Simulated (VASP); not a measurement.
# AlN in VASP: single point with PBE+D3(BJ)

Aim: the single point of AlN with PBE+D3(BJ).

All numbers are computed with VASP 6.6.1; they aren't measurements. Logs are shortened: lines on timing, memory, paths and dates and some standing lists are left out, and cuts for length are marked.

## 1. The cell of the first run

The cell holds a slab with vacuum, 4 atoms: a = 3.121 Å, b = 3.121 Å, c = 17.500 Å, α = 90.00°, β = 90.00°, γ = 120.00°.

## 2. Single point, PBE+D3(BJ) (layers slid over each other)

Contents of INCAR:

```
SYSTEM = AlN
ALGO     = Normal         ! electronic algorithm
DIPOL    = 0.5 0.5 0.366
EDIFF    = 1E-6           ! SCF threshold, eV
ENCUT    = 520            ! plane-wave cutoff, eV
GGA      = PE             ! functional
GGA_COMPAT= .False.      
IDIPOL   = 3            
ISIF     = 2              ! what is computed and relaxed
ISMEAR   = 0              ! smearing method
IVDW     = 12             ! dispersion correction
LASPH    = .True.         ! aspherical terms in the spheres
LCHARG   = .False.        ! write CHGCAR
LDIPOL   = .True.       
LREAL    = .False.        ! projectors in reciprocal space
LWAVE    = .False.        ! write WAVECAR
NBANDS   = 16             ! bands
NELM     = 120            ! most SCF steps
NELMDL   = -8           
PREC     = Accurate       ! precision mode
SIGMA    = 0.05           ! smearing width, eV
```

Contents of KPOINTS:

```
k-points
0
Gamma
  9 9 1
  0 0 0
```

Contents of POSCAR:

```
AlN
1.0
    3.1210850423      0.0000000000      0.0000000000
   -1.5605425212      2.7029389340      0.0000000000
    0.0000000000      0.0000000000     17.5000000000
Al N
2 2
Direct
    0.3333333333      0.6666666667      0.2571428571
    0.5000000000      1.0000000000      0.4742857143
    0.6666666667      0.3333333333      0.2571428571
    0.8333333333      0.6666666667      0.4742857143
```

Potentials or basis: VASP PAW PBE potentials, release 64 (Al, N).

Run with:

```sh
$ cat potpaw_PBE.64/Al/POTCAR potpaw_PBE.64/N/POTCAR > POTCAR
$ mpirun -np 1 vasp_std > vasp.out
```

OUTCAR:

```text
SYSTEM = AlN
   EDIFF = 1E-6
   ENCUT = 520
   GGA = PE
   ISIF = 2
   ISMEAR = 0
   IVDW = 12
   LASPH = .True.
   LREAL = .False.
   NELM = 120
   NELMDL = -8
   PREC = Accurate
 IVDW          = 12

 ion  position               nearest neighbor table
   1  0.333  0.667  0.257-   3 1.80   3 1.80   3 1.80
   2  0.500  0.000  0.474-   4 1.80   4 1.80   4 1.80
   3  0.667  0.333  0.257-   1 1.80   1 1.80   1 1.80
   4  0.833  0.667  0.474-   2 1.80   2 1.80   2 1.80

  LATTYP: Found a hexagonal cell.
 ALAT       =     3.1210850423
 C/A-ratio  =     5.6070244043

  Lattice vectors:

 A1 = (   3.1210850423,   0.0000000000,   0.0000000000)
 A2 = (  -1.5605425212,   2.7029389340,   0.0000000000)
 A3 = (   0.0000000000,   0.0000000000,  17.5000000000)

Analysis of symmetry for initial positions (statically):
=====================================================================
 Subroutine PRICEL returns:
 Original cell was already a primitive cell.

 Routine SETGRP: Setting up the symmetry group for a
 hexagonal supercell.

 Subroutine GETGRP returns: Found  2 space group operations
 (whereof  2 operations were pure point group operations)
 out of a pool of 24 trial point group operations.

The static configuration has the point symmetry C_1h.

Analysis of symmetry for dynamics (positions and initial velocities):
=====================================================================
 Subroutine PRICEL returns:
 Original cell was already a primitive cell.

 Routine SETGRP: Setting up the symmetry group for a
 hexagonal supercell.

 Subroutine GETGRP returns: Found  2 space group operations
 (whereof  2 operations were pure point group operations)
 out of a pool of 24 trial point group operations.

The dynamic configuration has the point symmetry C_1h.

 Subroutine INISYM returns: Found  2 space group operations
 (whereof  2 operations are pure point group operations),
 and found     1 'primitive' translations

----------------------------------------------------------------------------------------

                                     Primitive cell

  volume of cell :     147.6318

  direct lattice vectors                    reciprocal lattice vectors
     3.121085042  0.000000000  0.000000000     0.320401395  0.184983831  0.000000000
    -1.560542521  2.702938934  0.000000000     0.000000000  0.369967663  0.000000000
     0.000000000  0.000000000 17.500000000     0.000000000  0.000000000  0.057142857

  length of vectors
     3.121085042  3.121085042 17.500000000     0.369967663  0.369967663  0.057142857

  position of ions in fractional coordinates (direct lattice)
     0.333333333  0.666666667  0.257142857
     0.500000000  0.000000000  0.474285714
     0.666666667  0.333333333  0.257142857
     0.833333333  0.666666667  0.474285714

  ion indices of the primitive-cell ions
   primitive index   ion index
                 1           1
                 2           2
                 3           3
                 4           4

----------------------------------------------------------------------------------------

 KPOINTS: k-points

Automatic generation of k-mesh.
 Grid dimensions read from file:
 generate k-points for:    9    9    1

 Generating k-lattice:

  Cartesian coordinates                     Fractional coordinates (reciprocal lattice)
     0.035600155  0.020553759  0.000000000     0.111111111 -0.000000000  0.000000000
     0.000000000  0.041107518  0.000000000     0.000000000  0.111111111  0.000000000
     0.000000000  0.000000000  0.057142857     0.000000000  0.000000000  1.000000000

  Length of vectors
     0.041107518  0.041107518  0.057142857

  Shift w.r.t. Gamma in fractional coordinates (k-lattice)
     0.000000000  0.000000000  0.000000000

 Subroutine IBZKPT returns following result:
 ===========================================

 Found     25 irreducible k-points:

 Following reciprocal coordinates:
            Coordinates               Weight
  0.000000  0.000000  0.000000      1.000000
  0.111111  0.000000  0.000000      4.000000
  0.000000  0.111111  0.000000      2.000000
  0.222222  0.000000  0.000000      4.000000
  0.000000  0.222222  0.000000      2.000000
  0.333333  0.000000  0.000000      4.000000
[... 16 lines left out ...]
 -0.222222 -0.444444  0.000000      4.000000
  0.444444  0.333333  0.000000      4.000000
   k-points           NKPTS =     25   k-points in BZ     NKDIM =     25   number of bands    NBANDS=     16
   number of dos      NEDOS =    301   number of ions     NIONS =      4
   total plane-waves  NPLWV =  80640
   dimension x,y,z NGX =    24 NGY =   24 NGZ =  140
   dimension x,y,z NGXF=    48 NGYF=   48 NGZF=  280
   ions per type =               2   2
   NGX,Y,Z   is equivalent  to a cutoff of  12.78, 12.78, 13.30 a.u.
   NGXF,Y,Z  is equivalent  to a cutoff of  25.57, 25.57, 26.60 a.u.
 SYSTEM =  AlN
   PREC   = accura    normal or accurate (medium, high low for compatibility)
   ISTART =      0    job   : 0-new  1-cont  2-samecut
   ICHARG =      2    charge: 1-file 2-atom 10-const
   ISPIN  =      1    spin polarized calculation?
   LNONCOLLINEAR =      F non collinear calculations
   LSORBIT =      F    spin-orbit coupling
   LASPH  =      T    aspherical Exc in radial PAW
   ENCUT  =  520.0 eV  38.22 Ry    6.18 a.u.   5.80  5.80 32.54*2*pi/ulx,y,z
   NELM   =    120;   NELMIN=  2; NELMDL= -8     # of ELM steps
   EDIFF  = 0.1E-05   stopping-criterion for ELM
   LREAL  =      F    real-space projection
   EDIFFG = 0.1E-04   stopping-criterion for IOM
   NSW    =      0    number of steps for IOM
   IBRION =     -1    ionic relax: 0-MD 1-quasi-New 2-CG
   NFREE  =      0    steps in history (QN), initial steepest desc. (CG)
   ISIF   =      2    stress and relaxation
   ISYM   =      2    0-nonsym 1-usesym 2-fastsym
   POTIM  = 0.5000    time-step for ionic-motion
   TEBEG  =    0.0;   TEEND  =   0.0 temperature during run
   PSTRESS=    0.0 pullay stress
   NELECT =      16.0000    total number of electrons
   NUPDOWN=      -1.0000    fix difference up-down
   EMIN   =  10.00;   EMAX   =-10.00  energy-range for DOS
   EFERMI =   0.00;   METHOD = LEGACY
   ISMEAR =     0;   SIGMA  =   0.05  broadening in eV -4-tet -1-fermi 0-gaus
   EFERMI_NEDOS =   21; number of points for ismear=-14 and -15
   IALGO  =     38    algorithm
   IMIX   =      4    mixing-type and parameters
     AMIX     =   0.40;   BMIX     =  1.00
     AMIX_MAG =   1.60;   BMIX_MAG =  1.00
  volume/ion in A,a.u.               =      36.91       249.07
  Fermi-wavevector in a.u.,A,eV,Ry     =   0.780527  1.474983  8.288984  0.609223
  Thomas-Fermi vector in A             =   1.883857
   LORBIT       =      0    0 simple, 1 ext, 2 COOP (PROOUT), +10 PAW based schemes
   GGA     = PE    functional components
   LHFCALC =     F    Hartree Fock is set to
   AEXX    =    0.0000 exact exchange contribution
   IVDW    =    12    specifies the selected vdW correction
   LEPSILON=     F    determine dielectric tensor
   LRPA    =     F    only Hartree local field effects (RPA)
 non-spin polarized calculation
 Gauss-broadening in eV      SIGMA  =   0.05
  energy-cutoff  :      520.00
  volume of cell :      147.63
 maximum number of plane-waves:      4006
   NGX = 11   NGY = 11   NGZ = 65

 dipolmoment           0.000000      0.000000     -0.000011 electrons x Angstroem

 number of electron      15.9999999 magnetization

 dipolmoment           0.000000      0.000000      0.002007 electrons x Angstroem

 Free energy of the ion-electron system (eV)
  ---------------------------------------------------
  ext. energy  EPLUGINS =         0.00000000
  ---------------------------------------------------
  free energy    TOTEN  =       -27.74589780 eV

  energy without entropy =      -27.74589780  energy(sigma->0) =      -27.74589780

 E-fermi :  -1.7686     XC(G=0):  -4.2629

 val. band max:       -1.9805025212   @ k =   0.3333   0.3333   0.0000
 cond. band min:       0.4221540723   @ k =   0.0000   0.0000   0.0000
 fundamental gap:      2.4026565935
 Fermi energy:        -1.7685875547

 k-point     1 :       0.0000    0.0000    0.0000
  band No.  band energies     occupation
      1     -15.8548      2.00000
      2     -15.7615      2.00000
      3      -4.8712      2.00000
      4      -3.9100      2.00000
      5      -2.8391      2.00000
      6      -2.8386      2.00000
[... 8 lines left out ...]
     15       6.0881      0.00000
     16       8.1198      0.00000

 k-point     2 :       0.1111    0.0000    0.0000
  band No.  band energies     occupation
      1     -15.7214      2.00000
      2     -15.6307      2.00000
      3      -4.6965      2.00000
      4      -3.7805      2.00000
      5      -3.4879      2.00000
      6      -3.3986      2.00000
[... 8 lines left out ...]
     15       6.2446      0.00000
     16       8.2327      0.00000

 k-point     3 :       0.0000    0.1111    0.0000
  band No.  band energies     occupation
      1     -15.7213      2.00000
      2     -15.6309      2.00000
      3      -4.6963      2.00000
      4      -3.7840      2.00000
      5      -3.4767      2.00000
      6      -3.4020      2.00000
[... 8 lines left out ...]
     15       6.2521      0.00000
     16       8.2321      0.00000

 k-point     4 :       0.2222    0.0000    0.0000
  band No.  band energies     occupation
      1     -15.3548      2.00000
      2     -15.2718      2.00000
      3      -4.8481      2.00000
      4      -4.7236      2.00000
      5      -4.1414      2.00000
      6      -3.3060      2.00000
[... 8 lines left out ...]
     15       6.5057      0.00000
     16       7.4405      0.00000

 k-point     5 :       0.0000    0.2222    0.0000
  band No.  band energies     occupation
      1     -15.3544      2.00000
      2     -15.2725      2.00000
      3      -4.8335      2.00000
      4      -4.7361      2.00000
      5      -4.1367      2.00000
      6      -3.3071      2.00000
[... 8 lines left out ...]
     15       6.5635      0.00000
     16       7.3455      0.00000

 k-point     6 :       0.3333    0.0000    0.0000
  band No.  band energies     occupation
      1     -14.8708      2.00000
      2     -14.7998      2.00000
      3      -6.1112      2.00000
      4      -5.9798      2.00000
      5      -3.4179      2.00000
      6      -3.4044      2.00000
[... 8 lines left out ...]
     15       6.3722      0.00000
     16       7.5686      0.00000
[... 267 lines left out ...]
 k-point    21 :      -0.4444    0.2222    0.0000
  band No.  band energies     occupation
      1     -14.6416      2.00000
      2     -14.5762      2.00000
      3      -6.1439      2.00000
      4      -6.0198      2.00000
      5      -4.3422      2.00000
      6      -4.2853      2.00000
[... 8 lines left out ...]
     15       6.8338      0.00000
     16       7.1636      0.00000

 k-point    22 :       0.3333    0.2222    0.0000
  band No.  band energies     occupation
      1     -14.3472      2.00000
      2     -14.2935      2.00000
      3      -6.4673      2.00000
      4      -6.3349      2.00000
      5      -4.9240      2.00000
      6      -4.8351      2.00000
[... 8 lines left out ...]
     15       7.3201      0.00000
     16       7.9307      0.00000

 k-point    23 :      -0.2222   -0.4444    0.0000
  band No.  band energies     occupation
      1     -14.3455      2.00000
      2     -14.2956      2.00000
      3      -6.4469      2.00000
      4      -6.3521      2.00000
      5      -4.9260      2.00000
      6      -4.8348      2.00000
[... 8 lines left out ...]
     15       7.3559      0.00000
     16       7.9341      0.00000

 k-point    24 :       0.4444    0.3333    0.0000
  band No.  band energies     occupation
      1     -14.3480      2.00000
      2     -14.2925      2.00000
      3      -6.4690      2.00000
      4      -6.3370      2.00000
      5      -4.9152      2.00000
      6      -4.8406      2.00000
[... 8 lines left out ...]
     15       7.2107      0.00000
     16       7.9551      0.00000

 [... further k-points ...]

------------------------ aborting loop because EDIFF is reached ----------------------------------------

 vacuum level on the upper side and lower side of the slab       (xc-potential included)        -0.141        -0.180

 Edisp (eV)   -0.51147

 E8    (eV) :    -0.2054

  FORCE on cell =-STRESS in cart. coord.  units (eV):
  Direction    XX          YY          ZZ          XY          YZ          ZX
  --------------------------------------------------------------------------------------
  -------------------------------------------------------------------------------------
  Total      -0.19081    -0.05087    -0.31177     0.00000     0.28259    -0.00000
  in kB      -2.07076    -0.55210    -3.38346     0.00000     3.06677    -0.00000
  external pressure =       -2.00 kB  Pullay stress =        0.00 kB

 VOLUME and BASIS-vectors are now :
 -----------------------------------------------------------------------------
  energy-cutoff  :      520.00
  volume of cell :      147.63
      direct lattice vectors                 reciprocal lattice vectors
     3.121085042  0.000000000  0.000000000     0.320401395  0.184983831  0.000000000
    -1.560542521  2.702938934  0.000000000     0.000000000  0.369967663  0.000000000
     0.000000000  0.000000000 17.500000000     0.000000000  0.000000000  0.057142857

 POSITION                                       TOTAL-FORCE (eV/Angst)
 -----------------------------------------------------------------------------------
     -0.00000      1.80196      4.50000         0.000000     -0.008585      0.103746
      1.56054      0.00000      8.30000        -0.000000      0.037860     -0.111565
      1.56054      0.90098      4.50000         0.000000     -0.065773     -0.029661
      1.56054      1.80196      8.30000        -0.000000      0.036497      0.037479
 -----------------------------------------------------------------------------------
    total drift:                               -0.000001      0.000085     -0.000006

  FREE ENERGIE OF THE ION-ELECTRON SYSTEM (eV)
  ---------------------------------------------------
  free  energy   TOTEN  =       -28.2573681856 eV

  energy  without entropy=      -28.2573681856  energy(sigma->0) =      -28.25736819

 vacuum level on the upper side and lower side of the slab         3.134         3.097
```

Run time: 98 s. Hardware: 1 thread of Intel Xeon 8481C, shared host; peak memory 0.29 GiB.

What came out:

```
Free energy                : -28.2574 eV
Largest force              : 0.118 eV/Å
Band gap on the k mesh     : 2.40 eV (least direct gap 3.22 eV)
Dispersion energy per atom : -0.128 eV
```

Forces on the atoms (eV/Å):
```
Al   0.000 -0.009  0.104
Al   0.000  0.038 -0.112
N    0.000 -0.066 -0.030
N    0.000  0.036  0.037
```

Caveat: the cell differs from its parent crystal (layers slid over each other).
